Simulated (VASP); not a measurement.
# Ni (P6_3/mmc) in VASP: further runs

Runs on Ni. Level: BLYP. Tasks: single point.

Everything below comes from runs of VASP 6.6.1. Logs are shortened: lines on timing, memory, paths and dates and some standing lists are left out, and cuts for length are marked.

### Step 1. The cell of the first run

It takes space group P6_3/mmc (No. 194, hexagonal). The conventional cell has a = 2.525 Å, b = 2.525 Å, c = 8.280 Å, α = 90.00°, β = 90.00°, γ = 120.00°. Within 3.3 Å of Ni (site symmetry -3m) lie 12 Ni at 2.53 Å. Ni (site symmetry -6m2) has 12 Ni at 2.53 Å within 3.3 Å.

This isn't the form of Ni at room conditions, which is fcc.

### Step 2. Single point, BLYP

INCAR

```
SYSTEM = Ni
  PREC = Accurate
  ENCUT = 520
  EDIFF = 1E-7
  ISMEAR = -1
  SIGMA = 0.1
  LREAL = .FALSE.
  LASPH = .TRUE.
  NELM = 80
  ALGO = Normal
  ISIF = 2
  LWAVE = .FALSE.
  LCHARG = .FALSE.
  GGA = B5
  ALDAX = 1.0
  AGGAX = 1.0
  AGGAC = 1.0
  ALDAC = 0.0
  NBANDS = 28
```

KPOINTS

```
Automatic mesh
0
G
  14 14 4
  0 0 0
```

POSCAR

```
Ni
1.0
    2.5250704391      0.0000000000      0.0000000000
   -1.2625352196      2.1867751466      0.0000000000
    0.0000000000      0.0000000000      8.2800602659
Ni
4
Direct
    0.0000000000      1.0000000000      0.0000000000
    0.0000000000      1.0000000000      0.5000000000
    0.3333333333      0.6666666667      0.2500000000
    0.6666666667      0.3333333333      0.7500000000
```

Potentials or basis: VASP PAW PBE potentials, release 64 (Ni).

Launch:

```bash
$ cat potpaw_PBE.64/Ni/POTCAR > POTCAR
$ mpirun -np 1 vasp_std > vasp.out
```

OUTCAR:

```text
SYSTEM = Ni
   PREC = Accurate
   ENCUT = 520
   EDIFF = 1E-7
   ISMEAR = -1
   LREAL = .FALSE.
   LASPH = .TRUE.
   NELM = 80
   ISIF = 2
   GGA = B5

 ion  position               nearest neighbor table
   1  0.000  0.000  0.000-   3 2.53   4 2.53   4 2.53   3 2.53   4 2.53   3 2.53
   2  0.000  0.000  0.500-   3 2.53   4 2.53   4 2.53   3 2.53   4 2.53   3 2.53
   3  0.333  0.667  0.250-   1 2.53   2 2.53   1 2.53   2 2.53   1 2.53   2 2.53
   4  0.667  0.333  0.750-   1 2.53   2 2.53   1 2.53   2 2.53   1 2.53   2 2.53

  LATTYP: Found a hexagonal cell.
 ALAT       =     2.5250704391
 C/A-ratio  =     3.2791403114

  Lattice vectors:

 A1 = (   2.5250704391,   0.0000000000,   0.0000000000)
 A2 = (  -1.2625352196,   2.1867751466,   0.0000000000)
 A3 = (   0.0000000000,   0.0000000000,   8.2800602659)

Analysis of symmetry for initial positions (statically):
=====================================================================
 Subroutine PRICEL returns:
 Original cell was already a primitive cell.

 Routine SETGRP: Setting up the symmetry group for a
 hexagonal supercell.

 Subroutine GETGRP returns: Found 24 space group operations
 (whereof 12 operations were pure point group operations)
 out of a pool of 24 trial point group operations.

The static configuration has the point symmetry D_3d.
 The point group associated with its full space group is D_6h.

Analysis of symmetry for dynamics (positions and initial velocities):
=====================================================================
 Subroutine PRICEL returns:
 Original cell was already a primitive cell.

 Routine SETGRP: Setting up the symmetry group for a
 hexagonal supercell.

 Subroutine GETGRP returns: Found 24 space group operations
 (whereof 12 operations were pure point group operations)
 out of a pool of 24 trial point group operations.

The dynamic configuration has the point symmetry D_3d.
 The point group associated with its full space group is D_6h.

 Subroutine INISYM returns: Found 24 space group operations
 (whereof 12 operations are pure point group operations),
 and found     1 'primitive' translations

----------------------------------------------------------------------------------------

                                     Primitive cell

  volume of cell :      45.7205

  direct lattice vectors                    reciprocal lattice vectors
     2.525070439  0.000000000  0.000000000     0.396028556  0.228647193  0.000000000
    -1.262535220  2.186775147  0.000000000     0.000000000  0.457294387  0.000000000
     0.000000000  0.000000000  8.280060266     0.000000000  0.000000000  0.120772068

  length of vectors
     2.525070439  2.525070439  8.280060266     0.457294387  0.457294387  0.120772068

  position of ions in fractional coordinates (direct lattice)
     0.000000000  0.000000000  0.000000000
     0.000000000  0.000000000  0.500000000
     0.333333333  0.666666667  0.250000000
     0.666666667  0.333333333  0.750000000

  ion indices of the primitive-cell ions
   primitive index   ion index
                 1           1
                 2           2
                 3           3
                 4           4

----------------------------------------------------------------------------------------

 KPOINTS: Automatic mesh

Automatic generation of k-mesh.
 Grid dimensions read from file:
 generate k-points for:   14   14    4

 Generating k-lattice:

  Cartesian coordinates                     Fractional coordinates (reciprocal lattice)
     0.028287754  0.016331942  0.000000000     0.071428571  0.000000000  0.000000000
     0.000000000  0.032663885  0.000000000     0.000000000  0.071428571  0.000000000
     0.000000000  0.000000000  0.030193017     0.000000000  0.000000000  0.250000000

  Length of vectors
     0.032663885  0.032663885  0.030193017

  Shift w.r.t. Gamma in fractional coordinates (k-lattice)
     0.000000000  0.000000000  0.000000000

 Subroutine IBZKPT returns following result:
 ===========================================

 Found     72 irreducible k-points:

 Following reciprocal coordinates:
            Coordinates               Weight
  0.000000  0.000000  0.000000      1.000000
  0.071429 -0.000000  0.000000      6.000000
  0.142857 -0.000000  0.000000      6.000000
  0.214286  0.000000  0.000000      6.000000
  0.285714 -0.000000  0.000000      6.000000
  0.357143  0.000000  0.000000      6.000000
[... 16 lines left out ...]
  0.285714  0.285714  0.000000      6.000000
  0.357143  0.285714  0.000000      6.000000
 [... further k-points ...]
   k-points           NKPTS =     72   k-points in BZ     NKDIM =     72   number of bands    NBANDS=     28
   number of dos      NEDOS =    301   number of ions     NIONS =      4
   total plane-waves  NPLWV =  25600
   dimension x,y,z NGX =    20 NGY =   20 NGZ =   64
   dimension x,y,z NGXF=    40 NGYF=   40 NGZF=  128
   ions per type =               4
   NGX,Y,Z   is equivalent  to a cutoff of  13.17, 13.17, 12.85 a.u.
   NGXF,Y,Z  is equivalent  to a cutoff of  26.34, 26.34, 25.70 a.u.
 SYSTEM =  Ni
   PREC   = accura    normal or accurate (medium, high low for compatibility)
   ISTART =      0    job   : 0-new  1-cont  2-samecut
   ICHARG =      2    charge: 1-file 2-atom 10-const
   ISPIN  =      1    spin polarized calculation?
   LNONCOLLINEAR =      F non collinear calculations
   LSORBIT =      F    spin-orbit coupling
   LASPH  =      T    aspherical Exc in radial PAW
   ENCUT  =  520.0 eV  38.22 Ry    6.18 a.u.   4.69  4.69 15.40*2*pi/ulx,y,z
   NELM   =     80;   NELMIN=  2; NELMDL= -5     # of ELM steps
   EDIFF  = 0.1E-06   stopping-criterion for ELM
   LREAL  =      F    real-space projection
   EDIFFG = 0.1E-05   stopping-criterion for IOM
   NSW    =      0    number of steps for IOM
   IBRION =     -1    ionic relax: 0-MD 1-quasi-New 2-CG
   NFREE  =      0    steps in history (QN), initial steepest desc. (CG)
   ISIF   =      2    stress and relaxation
   ISYM   =      2    0-nonsym 1-usesym 2-fastsym
   POTIM  = 0.5000    time-step for ionic-motion
   TEBEG  =    0.0;   TEEND  =   0.0 temperature during run
   PSTRESS=    0.0 pullay stress
   NELECT =      40.0000    total number of electrons
   NUPDOWN=      -1.0000    fix difference up-down
   EMIN   =  10.00;   EMAX   =-10.00  energy-range for DOS
   EFERMI =   0.00;   METHOD = LEGACY
   ISMEAR =    -1;   SIGMA  =   0.10  broadening in eV -4-tet -1-fermi 0-gaus
   EFERMI_NEDOS =   21; number of points for ismear=-14 and -15
   IALGO  =     38    algorithm
   IMIX   =      4    mixing-type and parameters
     AMIX     =   0.40;   BMIX     =  1.00
     AMIX_MAG =   1.60;   BMIX_MAG =  1.00
  volume/ion in A,a.u.               =      11.43        77.13
  Fermi-wavevector in a.u.,A,eV,Ry     =   1.565757  2.958852 33.355989  2.451596
  Thomas-Fermi vector in A             =   2.668186
   LORBIT       =      0    0 simple, 1 ext, 2 COOP (PROOUT), +10 PAW based schemes
   GGA     = B5    functional components
   LHFCALC =     F    Hartree Fock is set to
   AEXX    =    0.0000 exact exchange contribution
   IVDW    =     0    specifies the selected vdW correction
   LEPSILON=     F    determine dielectric tensor
   LRPA    =     F    only Hartree local field effects (RPA)
 non-spin polarized calculation
  energy-cutoff  :      520.00
  volume of cell :       45.72
 maximum number of plane-waves:      1243
 NGX is ok and might be reduce to    20
   NGX =  9   NGY =  9   NGZ = 31

 number of electron      40.0000017 magnetization

 Free energy of the ion-electron system (eV)
  ---------------------------------------------------
  ext. energy  EPLUGINS =         0.00000000
  ---------------------------------------------------
  free energy    TOTEN  =       -18.38613340 eV

  energy without entropy =      -18.01696595  energy(sigma->0) =      -18.20154968

 E-fermi :   8.9902     XC(G=0): -12.3770

 val. band max:        8.9893655033   @ k =   0.3571   0.2143   0.5000
 cond. band min:       8.9933720022   @ k =   0.4286   0.0000   0.5000
 fundamental gap:      0.0040064989
 Fermi energy:         8.9902381918

 k-point     1 :       0.0000    0.0000    0.0000
  band No.  band energies     occupation
      1       0.6151      2.00000
      2       2.7750      2.00000
      3       2.7751      2.00000
      4       4.8393      2.00000
      5       6.9043      2.00000
      6       6.9305      2.00000
[... 20 lines left out ...]
     27      23.1927      0.00000
     28      31.5173      0.00000

 k-point     2 :       0.0714   -0.0000    0.0000
  band No.  band energies     occupation
      1       0.7870      2.00000
      2       2.9273      2.00000
      3       2.9274      2.00000
      4       4.9493      2.00000
      5       6.8153      2.00000
      6       6.8840      2.00000
[... 20 lines left out ...]
     27      23.3207      0.00000
     28      29.5897      0.00000

 k-point     3 :       0.1429   -0.0000    0.0000
  band No.  band energies     occupation
      1       1.2925      2.00000
      2       3.3614      2.00000
      3       3.3617      2.00000
      4       5.2459      2.00000
      5       6.6336      2.00000
      6       6.7701      2.00000
[... 20 lines left out ...]
     27      23.6925      0.00000
     28      26.1586      0.00000

 k-point     4 :       0.2143    0.0000    0.0000
  band No.  band energies     occupation
      1       2.0965      2.00000
      2       3.9898      2.00000
      3       3.9910      2.00000
      4       5.6041      2.00000
      5       6.4675      2.00000
      6       6.5607      2.00000
[... 578 lines left out ...]
     27      17.6661      0.00000
     28      19.5455      0.00000

 k-point    23 :       0.2857    0.2857    0.0000
  band No.  band energies     occupation
      1       5.8176      2.00000
      2       5.8196      2.00000
      3       5.8471      2.00000
      4       5.9282      2.00000
      5       6.1255      2.00000
      6       6.1584      2.00000
[... 20 lines left out ...]
     27      17.7988      0.00000
     28      17.9449      0.00000

 k-point    24 :       0.3571    0.2857    0.0000
  band No.  band energies     occupation
      1       5.8622      2.00000
      2       5.8772      2.00000
      3       6.0522      2.00000
      4       6.1196      2.00000
      5       6.1881      2.00000
      6       6.1937      2.00000
[... 20 lines left out ...]
     27      16.5171      0.00000
     28      17.8392      0.00000

 [... further k-points ...]

------------------------ aborting loop because EDIFF is reached ----------------------------------------

  FORCE on cell =-STRESS in cart. coord.  units (eV):
  Direction    XX          YY          ZZ          XY          YZ          ZX
  --------------------------------------------------------------------------------------
  -------------------------------------------------------------------------------------
  Total        0.0599826      0.0599826      0.0427649     -0.0000000     -0.0000000      0.0000000
  in kB        2.1019600      2.1019600      1.4986025     -0.0000000     -0.0000000      0.0000000
  external PRESSURE =       1.9008408 kB  Pullay stress =       0.0000000 kB

 VOLUME and BASIS-vectors are now :
 -----------------------------------------------------------------------------
  energy-cutoff  :      520.00
  volume of cell :       45.72
      direct lattice vectors                 reciprocal lattice vectors
     2.525070439  0.000000000  0.000000000     0.396028556  0.228647193  0.000000000
    -1.262535220  2.186775147  0.000000000     0.000000000  0.457294387  0.000000000
     0.000000000  0.000000000  8.280060266     0.000000000  0.000000000  0.120772068

 POSITION                                       TOTAL-FORCE (eV/Angst)
 -----------------------------------------------------------------------------------
      0.00000      0.00000      0.00000         0.000000      0.000000     -0.000000
      0.00000      0.00000      4.14003         0.000000      0.000000     -0.000000
     -0.00000      1.45785      2.07002         0.000000     -0.000000      0.000000
      1.26254      0.72893      6.21005        -0.000000      0.000000      0.000000
 -----------------------------------------------------------------------------------
    total drift:                                0.000000     -0.000000      0.000000

  FREE ENERGIE OF THE ION-ELECTRON SYSTEM (eV)
  ---------------------------------------------------
  free  energy   TOTEN  =       -18.3861334046 eV

  energy  without entropy=      -18.0169659542  energy(sigma->0) =      -18.20154968
```

It took 72 s on 1 thread of Intel Xeon 6975P-C (Granite Rapids), shared host; peak memory 0.19 GiB.

What came out:

- Free energy: -18.3861 eV
- Pressure: 0.2 GPa
- Band gap on the k mesh: zero (bands 20 and 21 overlap by 0.54 eV)

Caveat: the PAW data sets were made with another functional, which shifts forces and pressure a little; the run has no spin polarisation. Spin polarisation is off, so any magnetic state and its effect on volume and gap are missing.

[end of part 1 of 2]
